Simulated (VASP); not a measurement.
# NaF in VASP: further runs

NaF is run at these levels: PBE; tasks: single point.

Program: VASP 6.6.1. These are calculated values, not measurements. Logs are shortened: lines on timing, memory, paths and dates and some standing lists are left out, and cuts for length are marked.

## Step 1: The cell of the first run

The cell holds a slab with vacuum, 4 atoms: a = 3.281 Å, b = 3.281 Å, c = 18.018 Å, α = 90.00°, β = 90.00°, γ = 60.00°.

## Step 2: Single point, PBE

INCAR reads:

```
PREC = Accurate
ENCUT = 520
EDIFF = 1E-6
ISMEAR = -1
SIGMA = 0.1
LREAL = False
LASPH = True
NELM = 120
ALGO = Normal
ISIF = 2
LWAVE = False
LCHARG = True
LDIPOL = True
IDIPOL = 3
DIPOL = 0.5 0.5 0.500
GGA = PE
LELF = True
LVHAR = True
LVACPOTAV = True
NBANDS = 22
GGA_COMPAT = False
NELMDL = -8
```

KPOINTS reads:

```
Automatic mesh
0
Gamma
  6 6 1
```

POSCAR reads:

```
NaF
1.0
    3.2809754647      0.0000000000      0.0000000000
    1.6404877324      2.8414081016      0.0000000000
    0.0000000000      0.0000000000     18.0183578736
Na F
2 2
Direct
    0.0000000000      0.0000000000      0.3884926723
    0.3333333333      0.3333333333      0.5371691092
    0.6666666667      0.6666666667      0.4628308908
    1.0000000000      0.0000000000      0.6115073277
```

Potentials or basis: VASP PAW PBE potentials, release 64 (Na_pv, F).

Started as:

```sh
> cat potpaw_PBE.64/Na_pv/POTCAR potpaw_PBE.64/F/POTCAR > POTCAR
> mpirun -np 1 vasp_std > vasp.out
```

OUTCAR:

```text
PREC = Accurate
   ENCUT = 520
   EDIFF = 1E-6
   ISMEAR = -1
   LREAL = False
   LASPH = True
   NELM = 120
   ISIF = 2
   GGA = PE
   NELMDL = -8

 ion  position               nearest neighbor table
   1  0.000  0.000  0.388-   3 2.32   3 2.32   3 2.32
   2  0.333  0.333  0.537-   3 2.32   3 2.32   3 2.32   4 2.32   4 2.32   4 2.32
   3  0.667  0.667  0.463-   2 2.32   2 2.32   2 2.32   1 2.32   1 2.32   1 2.32
   4  0.000  0.000  0.612-   2 2.32   2 2.32   2 2.32

  LATTYP: Found a hexagonal cell.
 ALAT       =     3.2809754647
 C/A-ratio  =     5.4917685510

  Lattice vectors:

 A1 = (  -1.6404877324,  -2.8414081016,   0.0000000000)
 A2 = (   3.2809754647,   0.0000000000,   0.0000000000)
 A3 = (   0.0000000000,   0.0000000000,  18.0183578736)

Analysis of symmetry for initial positions (statically):
=====================================================================
 Subroutine PRICEL returns:
 Original cell was already a primitive cell.

 Routine SETGRP: Setting up the symmetry group for a
 hexagonal supercell.

 Subroutine GETGRP returns: Found  6 space group operations
 (whereof  6 operations were pure point group operations)
 out of a pool of 24 trial point group operations.

The static configuration has the point symmetry C_3v.

Analysis of symmetry for dynamics (positions and initial velocities):
=====================================================================
 Subroutine PRICEL returns:
 Original cell was already a primitive cell.

 Routine SETGRP: Setting up the symmetry group for a
 hexagonal supercell.

 Subroutine GETGRP returns: Found  6 space group operations
 (whereof  6 operations were pure point group operations)
 out of a pool of 24 trial point group operations.

The dynamic configuration has the point symmetry C_3v.

 Subroutine INISYM returns: Found  6 space group operations
 (whereof  6 operations are pure point group operations),
 and found     1 'primitive' translations

----------------------------------------------------------------------------------------

                                     Primitive cell

  volume of cell :     167.9778

  direct lattice vectors                    reciprocal lattice vectors
     3.280975465  0.000000000  0.000000000     0.304787406 -0.175969091  0.000000000
     1.640487732  2.841408102  0.000000000     0.000000000  0.351938181  0.000000000
     0.000000000  0.000000000 18.018357874     0.000000000  0.000000000  0.055498953

  length of vectors
     3.280975465  3.280975465 18.018357874     0.351938181  0.351938181  0.055498953

  position of ions in fractional coordinates (direct lattice)
     0.000000000  0.000000000  0.388492672
     0.333333333  0.333333333  0.537169109
     0.666666667  0.666666667  0.462830891
     0.000000000  0.000000000  0.611507328

  ion indices of the primitive-cell ions
   primitive index   ion index
                 1           1
                 2           2
                 3           3
                 4           4

----------------------------------------------------------------------------------------

 KPOINTS: Automatic mesh

Automatic generation of k-mesh.
 Grid dimensions read from file:
 generate k-points for:    6    6    1

 Generating k-lattice:

  Cartesian coordinates                     Fractional coordinates (reciprocal lattice)
     0.050797901 -0.029328182  0.000000000     0.166666667 -0.000000000  0.000000000
     0.000000000  0.058656364  0.000000000     0.000000000  0.166666667  0.000000000
     0.000000000  0.000000000  0.055498953     0.000000000  0.000000000  1.000000000

  Length of vectors
     0.058656364  0.058656364  0.055498953

  Shift w.r.t. Gamma in fractional coordinates (k-lattice)
     0.000000000  0.000000000  0.000000000

 Subroutine IBZKPT returns following result:
 ===========================================

 Found      7 irreducible k-points:

 Following reciprocal coordinates:
            Coordinates               Weight
  0.000000  0.000000  0.000000      1.000000
  0.166667  0.000000  0.000000      6.000000
  0.333333  0.000000  0.000000      6.000000
  0.500000  0.000000  0.000000      3.000000
  0.333333  0.166667  0.000000      6.000000
  0.500000  0.166667  0.000000     12.000000
 -0.333333  0.333333  0.000000      2.000000
   k-points           NKPTS =      7   k-points in BZ     NKDIM =      7   number of bands    NBANDS=     22
   number of dos      NEDOS =    301   number of ions     NIONS =      4
   total plane-waves  NPLWV =  80640
   dimension x,y,z NGX =    24 NGY =   24 NGZ =  140
   dimension x,y,z NGXF=    48 NGYF=   48 NGZF=  280
   ions per type =               2   2
   NGX,Y,Z   is equivalent  to a cutoff of  12.16, 12.16, 12.92 a.u.
   NGXF,Y,Z  is equivalent  to a cutoff of  24.32, 24.32, 25.83 a.u.
 SYSTEM =  unknown system
   PREC   = accura    normal or accurate (medium, high low for compatibility)
   ISTART =      0    job   : 0-new  1-cont  2-samecut
   ICHARG =      2    charge: 1-file 2-atom 10-const
   ISPIN  =      1    spin polarized calculation?
   LNONCOLLINEAR =      F non collinear calculations
   LSORBIT =      F    spin-orbit coupling
   LASPH  =      T    aspherical Exc in radial PAW
   ENCUT  =  520.0 eV  38.22 Ry    6.18 a.u.   6.10  6.10 33.50*2*pi/ulx,y,z
   NELM   =    120;   NELMIN=  2; NELMDL= -8     # of ELM steps
   EDIFF  = 0.1E-05   stopping-criterion for ELM
   LREAL  =      F    real-space projection
   EDIFFG = 0.1E-04   stopping-criterion for IOM
   NSW    =      0    number of steps for IOM
   IBRION =     -1    ionic relax: 0-MD 1-quasi-New 2-CG
   NFREE  =      0    steps in history (QN), initial steepest desc. (CG)
   ISIF   =      2    stress and relaxation
   ISYM   =      2    0-nonsym 1-usesym 2-fastsym
   POTIM  = 0.5000    time-step for ionic-motion
   TEBEG  =    0.0;   TEEND  =   0.0 temperature during run
   PSTRESS=    0.0 pullay stress
   NELECT =      28.0000    total number of electrons
   NUPDOWN=      -1.0000    fix difference up-down
   EMIN   =  10.00;   EMAX   =-10.00  energy-range for DOS
   EFERMI =   0.00;   METHOD = LEGACY
   ISMEAR =    -1;   SIGMA  =   0.10  broadening in eV -4-tet -1-fermi 0-gaus
   EFERMI_NEDOS =   21; number of points for ismear=-14 and -15
   IALGO  =     38    algorithm
   IMIX   =      4    mixing-type and parameters
     AMIX     =   0.40;   BMIX     =  1.00
     AMIX_MAG =   1.60;   BMIX_MAG =  1.00
  volume/ion in A,a.u.               =      41.99       283.39
  Fermi-wavevector in a.u.,A,eV,Ry     =   0.900970  1.702586 11.044483  0.811747
  Thomas-Fermi vector in A             =   2.023993
   LORBIT       =      0    0 simple, 1 ext, 2 COOP (PROOUT), +10 PAW based schemes
   GGA     = PE    functional components
   LHFCALC =     F    Hartree Fock is set to
   AEXX    =    0.0000 exact exchange contribution
   IVDW    =     0    specifies the selected vdW correction
   LEPSILON=     F    determine dielectric tensor
   LRPA    =     F    only Hartree local field effects (RPA)
 non-spin polarized calculation
  energy-cutoff  :      520.00
  volume of cell :      167.98
 maximum number of plane-waves:      4572
   NGX = 13   NGY = 13   NGZ = 67

 number of electron      27.9999992 magnetization

 dipolmoment           0.000000      0.000000      0.368301 electrons x Angstroem

 Free energy of the ion-electron system (eV)
  ---------------------------------------------------
  ext. energy  EPLUGINS =         0.00000000
  ---------------------------------------------------
  free energy    TOTEN  =       -13.88167694 eV

  energy without entropy =      -13.77073871  energy(sigma->0) =      -13.82620783

 E-fermi :  -4.7220     XC(G=0):  -3.7781

 val. band max:       -4.7541065351   @ k =   0.0000   0.0000   0.0000
 cond. band min:      -4.0150531407   @ k =   0.3333   0.1667   0.0000
 fundamental gap:      0.7390533944
 Fermi energy:        -4.7219835899

 k-point     1 :       0.0000    0.0000    0.0000
  band No.  band energies     occupation
      1     -29.2586      2.00000
      2     -29.1646      2.00000
      3     -29.1646      2.00000
      4     -27.4972      2.00000
      5     -25.3511      2.00000
      6     -25.3149      2.00000
[... 14 lines left out ...]
     21       5.9533      0.00000
     22       7.6166      0.00000

 k-point     2 :       0.1667    0.0000    0.0000
  band No.  band energies     occupation
      1     -29.2596      2.00000
      2     -29.1858      2.00000
      3     -29.1706      2.00000
      4     -27.4666      2.00000
      5     -25.4132      2.00000
      6     -25.3215      2.00000
[... 14 lines left out ...]
     21       6.1161      0.00000
     22       6.6722      0.00000

 k-point     3 :       0.3333    0.0000    0.0000
  band No.  band energies     occupation
      1     -29.3046      2.00000
      2     -29.1824      2.00000
      3     -29.1813      2.00000
      4     -27.4091      2.00000
      5     -25.4394      2.00000
      6     -25.3346      2.00000
[... 14 lines left out ...]
     21       6.1158      0.00000
     22       6.7070      0.00000

 k-point     4 :       0.5000    0.0000    0.0000
  band No.  band energies     occupation
      1     -29.3354      2.00000
      2     -29.1884      2.00000
      3     -29.1691      2.00000
      4     -27.3826      2.00000
      5     -25.4143      2.00000
      6     -25.3412      2.00000
[... 14 lines left out ...]
     21       5.3454      0.00000
     22       6.0631      0.00000

 k-point     5 :       0.3333    0.1667    0.0000
  band No.  band energies     occupation
      1     -29.2846      2.00000
      2     -29.1905      2.00000
      3     -29.1808      2.00000
      4     -27.4224      2.00000
      5     -25.4431      2.00000
      6     -25.3382      2.00000
[... 14 lines left out ...]
     21       5.4193      0.00000
     22       6.5068      0.00000

 k-point     6 :       0.5000    0.1667    0.0000
  band No.  band energies     occupation
      1     -29.3184      2.00000
      2     -29.2068      2.00000
      3     -29.1683      2.00000
      4     -27.3804      2.00000
      5     -25.4483      2.00000
      6     -25.3499      2.00000
[... 14 lines left out ...]
     21       5.0557      0.00000
     22       5.8566      0.00000

 k-point     7 :      -0.3333    0.3333    0.0000
  band No.  band energies     occupation
      1     -29.3099      2.00000
      2     -29.2341      2.00000
      3     -29.1623      2.00000
      4     -27.3648      2.00000
      5     -25.4711      2.00000
      6     -25.3411      2.00000
[... 14 lines left out ...]
     21       5.3355      0.00000
     22       5.4614      0.00000

------------------------ aborting loop because EDIFF is reached ----------------------------------------

  FORCE on cell =-STRESS in cart. coord.  units (eV):
  Direction    XX          YY          ZZ          XY          YZ          ZX
  --------------------------------------------------------------------------------------
  -------------------------------------------------------------------------------------
  Total        0.9923540      0.9923540     -1.2858064      0.0000000      0.0000000     -0.0000000
  in kB        9.4651046      9.4651046    -12.2640626      0.0000000      0.0000000     -0.0000000
  external PRESSURE =       2.2220488 kB  Pullay stress =       0.0000000 kB

 VOLUME and BASIS-vectors are now :
 -----------------------------------------------------------------------------
  energy-cutoff  :      520.00
  volume of cell :      167.98
      direct lattice vectors                 reciprocal lattice vectors
     3.280975465  0.000000000  0.000000000     0.304787406 -0.175969091  0.000000000
     1.640487732  2.841408102  0.000000000     0.000000000  0.351938181  0.000000000
     0.000000000  0.000000000 18.018357874     0.000000000  0.000000000  0.055498953

 POSITION                                       TOTAL-FORCE (eV/Angst)
 -----------------------------------------------------------------------------------
      0.00000      0.00000      7.00000         0.000000     -0.000000      0.646499
      1.64049      0.94714      9.67891        -0.000000      0.000000      1.792971
      3.28098      1.89427      8.33945         0.000000     -0.000000     -1.388697
      0.00000      0.00000     11.01836         0.000000     -0.000000     -1.050772
 -----------------------------------------------------------------------------------
    total drift:                               -0.000001     -0.000000      0.000413

  FREE ENERGIE OF THE ION-ELECTRON SYSTEM (eV)
  ---------------------------------------------------
  free  energy   TOTEN  =       -13.8816769417 eV

  energy  without entropy=      -13.7707387109  energy(sigma->0) =      -13.82620783

 vacuum level on the upper side and lower side of the slab         5.975        -1.175
```

Run time: 56 s. Hardware: 1 thread of Intel Xeon 8481C, shared host; peak memory 0.26 GiB.

Results:

```yaml
Free_energy: -13.8817 eV
Largest_force: 1.793 eV/Å
Band_gap_on_the_k_mesh: zero (bands 14 and 15 overlap by 0.04 eV)
```

Forces on the atoms (eV/Å):
```
Na   0.000  0.000  0.646
Na   0.000  0.000  1.793
F    0.000  0.000 -1.389
F    0.000  0.000 -1.051
```

Caveat: the k points lie up to 0.37 Å⁻¹ apart.

## Step 3: Single point, PBE

INCAR reads:

```
SYSTEM = NaF
PREC = Accurate ; ENCUT = 520
EDIFF = 1E-6 ; ISMEAR = -1
SIGMA = 0.1 ; LREAL = .False.
LASPH = .True. ; NELM = 120
ALGO = Normal ; ISIF = 2
LWAVE = .False. ; LCHARG = .False.
LDIPOL = .True. ; IDIPOL = 3
DIPOL = 0.5 0.5 0.500 ; GGA = PE
NBANDS = 38 ; GGA_COMPAT = .False.
NELMDL = -8
```

KPOINTS reads:

```
Automatic mesh
0
Gamma
  6 6 1
  0 0 0
```

POSCAR reads:

```
NaF
1.0
    3.2809754647      0.0000000000      0.0000000000
    1.6404877324      2.8414081016      0.0000000000
    0.0000000000      0.0000000000     23.3761683716
Na F
4 4
Direct
    0.0000000000      0.0000000000      0.2994502730
    0.3333333333      0.3333333333      0.4140501170
    0.6666666667      0.6666666667      0.5286499610
    1.0000000000      0.0000000000      0.6432498050
    0.6666666667      0.6666666667      0.3567501950
    1.0000000000      0.0000000000      0.4713500390
    0.3333333333      0.3333333333      0.5859498830
    0.6666666667      0.6666666667      0.7005497270
```

Potentials or basis: VASP PAW PBE potentials, release 64 (Na_pv, F).

Started as:

```sh
> cat potpaw_PBE.64/Na_pv/POTCAR potpaw_PBE.64/F/POTCAR > POTCAR
> mpirun -np 1 vasp_std > vasp.out
```

Wall time 3 min (1 thread of Intel Xeon 8481C, shared host); peak memory 0.33 GiB.

The run converged. Its results:

```
Free energy            : -30.7517 eV
Largest force          : 1.059 eV/Å
Band gap on the k mesh : zero (bands 28 and 29 overlap by 0.04 eV)
```

Forces in eV/Å, atoms in the order of the input:
```
Na   0.000  0.000  0.165
Na   0.000  0.000  0.689
Na   0.000  0.000  0.662
Na   0.000  0.000  1.059
F    0.000  0.000 -0.623
F    0.000  0.000 -0.663
F    0.000  0.000 -0.669
F    0.000  0.000 -0.620
```

Levels at points of the mesh, in eV from the Fermi level:
```
           k point  band 26  band 27  band 28  band 29  band 30  band 31
(0.00, 0.00, 0.00)    -1.32    -0.47    -0.02    -0.02     2.12     3.44
(0.50, 0.00, 0.00)    -0.88    -0.28    -0.19     2.66     3.47     6.39
```

Caveat: the k points lie up to 0.37 Å⁻¹ apart.

The gap in the log of VASP goes by the Fermi energy; the results here count the filled bands.